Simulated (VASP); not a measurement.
# Si7Ni8 (P1) in VASP: single point with PBE

Aim: the single point of Si7Ni8 with PBE.

All numbers are computed with VASP 6.6.1; they aren't measurements. Logs are shortened: lines on timing, memory, paths and dates and some standing lists are left out, and cuts for length are marked.

## Step 1: The cell of the first run

The typed cell holds 15 atoms: a = 6.091 Å, b = 6.451 Å, c = 6.442 Å, α = 57.02°, β = 62.34°, γ = 61.77°.

## Step 2: Single point, PBE (atoms taken out)

File INCAR:

```
SYSTEM = Si7Ni8
PREC = Accurate
ENCUT = 520
EDIFF = 1E-6
ISMEAR = 0
SIGMA = 0.1
LREAL = Auto
LASPH = .TRUE.
NELM = 60
ALGO = Fast
ISIF = 2
LWAVE = .FALSE.
LCHARG = .TRUE.
GGA = PE
LELF = .TRUE.
LVHAR = .TRUE.
NBANDS = 67
```

File KPOINTS:

```
regular mesh
0
G
  7 7 7
  0 0 0
```

File POSCAR:

```
Si7Ni8
1.0
   -6.0912210000      0.0291170000      0.0156550000
   -3.0490710000      3.0813860000     -4.7772520000
   -3.0180190000     -3.0721570000     -4.7910120000
Si Ni
7 8
Direct
    0.6995631577      0.3577803713      0.7974624274
    0.1449136730      0.3202019004      0.8337968848
    0.6631130215      0.8023413310      0.3527559664
    0.1842076424      0.8422353577      0.3130086924
    0.5606449718      0.4073443614      0.4312631926
    0.0657364675      0.9024758190      0.9357565779
    0.5881989410      0.9329729675      0.9096163327
    0.4292363321      0.5891856127      0.0677862993
    0.9074734341      0.5595530897      0.1031837978
    0.3955303770      0.0718133853      0.5900526248
    0.9352518651      0.1066290688      0.5620107975
    0.8406025710      0.7022002033      0.6579989496
    0.3045116784      0.6550175213      0.6873343571
    0.8098288817      0.1506361758      0.1919875584
    0.3566233161      0.1852798043      0.1400819167
```

Potentials or basis: VASP PAW PBE potentials, release 64 (Si, Ni).

The run is started by

```bash
$ cat potpaw_PBE.64/Si/POTCAR potpaw_PBE.64/Ni/POTCAR > POTCAR
$ mpirun -np 1 vasp_std > vasp.out
```

OUTCAR:

```text
SYSTEM = Si7Ni8
   PREC = Accurate
   ENCUT = 520
   EDIFF = 1E-6
   ISMEAR = 0
   LREAL = Auto
   LASPH = .TRUE.
   NELM = 60
   ISIF = 2
   GGA = PE

 ion  position               nearest neighbor table
   1  0.700  0.358  0.797-  12 2.32  11 2.33  13 2.39  15 2.39  14 2.39   8 2.41   5 2.68   6 2.68
                             2 2.72   3 2.74   7 2.76
   2  0.145  0.320  0.834-  12 2.32  13 2.33  10 2.36  14 2.38  15 2.40   9 2.44   6 2.63   5 2.67
                             7 2.70   1 2.72   4 2.95
   3  0.663  0.802  0.353-  12 2.32  14 2.33   9 2.36  13 2.38  15 2.41  10 2.43   5 2.64   6 2.67
                             7 2.70   1 2.74   4 2.92
   4  0.184  0.842  0.313-  12 2.33  14 2.33  13 2.33  15 2.38   8 2.39  11 2.46   6 2.63   5 2.63
                             7 2.63   3 2.92   2 2.95
   5  0.561  0.407  0.431-   8 2.32  10 2.33   9 2.33  11 2.34  14 2.38  13 2.41   4 2.63   3 2.64
                             2 2.67   1 2.68   7 2.94
   6  0.066  0.902  0.936-   8 2.31   9 2.33  10 2.34  11 2.34  13 2.38  14 2.42   4 2.63   2 2.63
                             3 2.67   1 2.68   7 2.90
   7  0.588  0.933  0.910-  12 2.31  15 2.31   8 2.36  10 2.38   9 2.39  11 2.42   4 2.63   2 2.70
                             3 2.70   1 2.76   6 2.90   5 2.94
   8  0.429  0.589  0.068-   6 2.31   5 2.32   7 2.36   4 2.39   1 2.41  15 2.60  13 2.66  14 2.66
                            12 2.70   9 2.94  10 2.96
   9  0.907  0.560  0.103-   6 2.33   5 2.33   3 2.36   7 2.39   2 2.44  13 2.65  12 2.66  15 2.66
                            14 2.68  11 2.81   8 2.94
  10  0.396  0.072  0.590-   5 2.33   6 2.34   2 2.36   7 2.38   3 2.43  14 2.64  12 2.66  15 2.68
                            13 2.68  11 2.79   8 2.96
  11  0.935  0.107  0.562-   1 2.33   5 2.34   6 2.34   7 2.42   4 2.46  12 2.62  14 2.66  13 2.67
                            15 2.74  10 2.79   9 2.81
  12  0.841  0.702  0.658-   7 2.31   2 2.32   3 2.32   1 2.32   4 2.33  11 2.62  10 2.66   9 2.66
                             8 2.70  13 2.78  14 2.82
  13  0.305  0.655  0.687-   2 2.33   4 2.33   6 2.38   3 2.38   1 2.39   5 2.41   9 2.65   8 2.66
                            11 2.67  10 2.68  12 2.78  15 2.85
  14  0.810  0.151  0.192-   3 2.33   4 2.33   5 2.38   2 2.38   1 2.39   6 2.42  10 2.64   8 2.66
                            11 2.66   9 2.68  12 2.82  15 2.82
  15  0.357  0.185  0.140-   7 2.31   4 2.38   1 2.39   2 2.40   3 2.41   8 2.60   9 2.66  10 2.68
                            11 2.74  14 2.82  13 2.85

  LATTYP: Found a triclinic cell.
 ALAT       =     6.4420791132
 B/A-ratio  =     3.1174590194
 C/A-ratio  =     0.9552252655
 COS(alpha) =     0.0011448072
 COS(beta)  =     0.4761807373
 COS(gamma) =     0.8504596471

  Lattice vectors:
[... 178 lines left out ...]
  volume/ion in A,a.u.               =      11.97        80.80
  Fermi-wavevector in a.u.,A,eV,Ry     =   1.381784  2.611194 25.977984  1.909328
  Thomas-Fermi vector in A             =   2.506536
   LORBIT       =      0    0 simple, 1 ext, 2 COOP (PROOUT), +10 PAW based schemes
   GGA     = PE    functional components
   LHFCALC =     F    Hartree Fock is set to
   AEXX    =    0.0000 exact exchange contribution
   IVDW    =     0    specifies the selected vdW correction
   LEPSILON=     F    determine dielectric tensor
   LRPA    =     F    only Hartree local field effects (RPA)
 non-spin polarized calculation
 RMM-DIIS sequential band-by-band and
 Gauss-broadening in eV      SIGMA  =   0.10
  energy-cutoff  :      520.00
  volume of cell :      179.61
 maximum number of plane-waves:      4873
 NGX is ok and might be reduce to    48

 number of electron     107.9999998 magnetization

 Free energy of the ion-electron system (eV)
  ---------------------------------------------------
  ext. energy  EPLUGINS =         0.00000000
  ---------------------------------------------------
  free energy    TOTEN  =       -87.62614976 eV

  energy without entropy =      -87.60376401  energy(sigma->0) =      -87.61495688

 E-fermi :  10.2383     XC(G=0): -12.2805

 val. band max:       10.2364815487   @ k =  -0.4286  -0.2857   0.4286
 cond. band min:      10.2398807418   @ k =   0.1429  -0.1429   0.1429
 fundamental gap:      0.0033991930
 Fermi energy:        10.2383383873

 k-point     1 :       0.0000    0.0000    0.0000
  band No.  band energies     occupation
      1      -2.9528      2.00000
      2       0.8012      2.00000
      3       1.1019      2.00000
      4       1.2385      2.00000
      5       1.7780      2.00000
      6       2.4740      2.00000
[... 1645 lines left out ...]
     65      14.2137      0.00000
     66      14.4555      0.00000

 [... further k-points ...]

 [bands above 66 left out]

------------------------ aborting loop because EDIFF is reached ----------------------------------------

  FORCE on cell =-STRESS in cart. coord.  units (eV):
  Direction    XX          YY          ZZ          XY          YZ          ZX
  --------------------------------------------------------------------------------------
  -------------------------------------------------------------------------------------
  Total        0.4456488     -0.1107302      0.1719043      0.0082466      0.0141354     -0.0063112
  in kB        3.9753542     -0.9877546      1.5334505      0.0735625      0.1260927     -0.0562987
  external PRESSURE =       1.5070167 kB  Pullay stress =       0.0000000 kB

 VOLUME and BASIS-vectors are now :
 -----------------------------------------------------------------------------
  energy-cutoff  :      520.00
  volume of cell :      179.61
      direct lattice vectors                 reciprocal lattice vectors
    -6.091221000  0.029117000  0.015655000    -0.163908650 -0.001059517  0.103930949
    -3.049071000  3.081386000 -4.777252000     0.000508913  0.162744645 -0.104677886
    -3.018019000 -3.072157000 -4.791012000    -0.001043036 -0.162280697 -0.104007320

 POSITION                                       TOTAL-FORCE (eV/Angst)
 -----------------------------------------------------------------------------------
     -7.75885     -1.32710     -5.51891         0.039547     -0.042727      0.053652
     -4.37543     -1.57067     -5.52215        -0.050490     -0.045233      0.024920
     -7.55019      1.40791     -5.51266         0.037747      0.061921      0.042263
     -4.63475      1.63900     -5.52032        -0.044120      0.049788     -0.003106
     -5.95859     -0.05340     -4.00340         0.010224     -0.003836     -0.033509
     -5.97626     -0.09200     -8.79355         0.003621     -0.012412     -0.049716
     -9.17279      0.09749     -8.80582        -0.030515      0.023529     -0.062383
     -4.61562      1.61976     -3.13273         0.006348      0.001334      0.019284
     -7.54515      1.43363     -3.15327        -0.003963      0.015118      0.026127
     -4.40902     -1.57993     -3.16383        -0.004705     -0.007627      0.028401
     -7.71810     -1.37079     -3.18735        -0.004934      0.013760      0.033938
     -9.24721      0.16675     -6.49391         0.033137     -0.016767     -0.006701
     -5.92643     -0.08437     -6.41744         0.007393      0.036484     -0.032471
     -5.97157     -0.10207     -1.62676        -0.042538     -0.013988     -0.032761
     -3.15997      0.15095     -1.55068         0.043248     -0.059344     -0.007940
 -----------------------------------------------------------------------------------
    total drift:                                0.000581      0.001734     -0.002593

  FREE ENERGIE OF THE ION-ELECTRON SYSTEM (eV)
  ---------------------------------------------------
  free  energy   TOTEN  =       -87.6261497563 eV

  energy  without entropy=      -87.6037640128  energy(sigma->0) =      -87.61495688
```

Run time: 2.4 h. Hardware: 1 thread of Oxide Virtual Turin-like, shared host; peak memory 1.1 GiB.

Results:

```
Free energy            : -87.6261 eV
Pressure               : 0.2 GPa
Largest force          : 0.084 eV/Å
Band gap on the k mesh : zero (bands 54 and 55 overlap by 0.79 eV)
```

Forces on the atoms (eV/Å):
```
Si   0.040 -0.043  0.054
Si  -0.050 -0.045  0.025
Si   0.038  0.062  0.042
Si  -0.044  0.050 -0.003
Si   0.010 -0.004 -0.034
Si   0.004 -0.012 -0.050
Si  -0.031  0.024 -0.062
Ni   0.006  0.001  0.019
Ni  -0.004  0.015  0.026
Ni  -0.005 -0.008  0.028
Ni  -0.005  0.014  0.034
Ni   0.033 -0.017 -0.007
Ni   0.007  0.036 -0.032
Ni  -0.043 -0.014 -0.033
Ni   0.043 -0.059 -0.008
```

Caveat: the cell differs from its parent crystal (atoms taken out). Spin polarisation is off, so any magnetic state and its effect on volume and gap are missing.
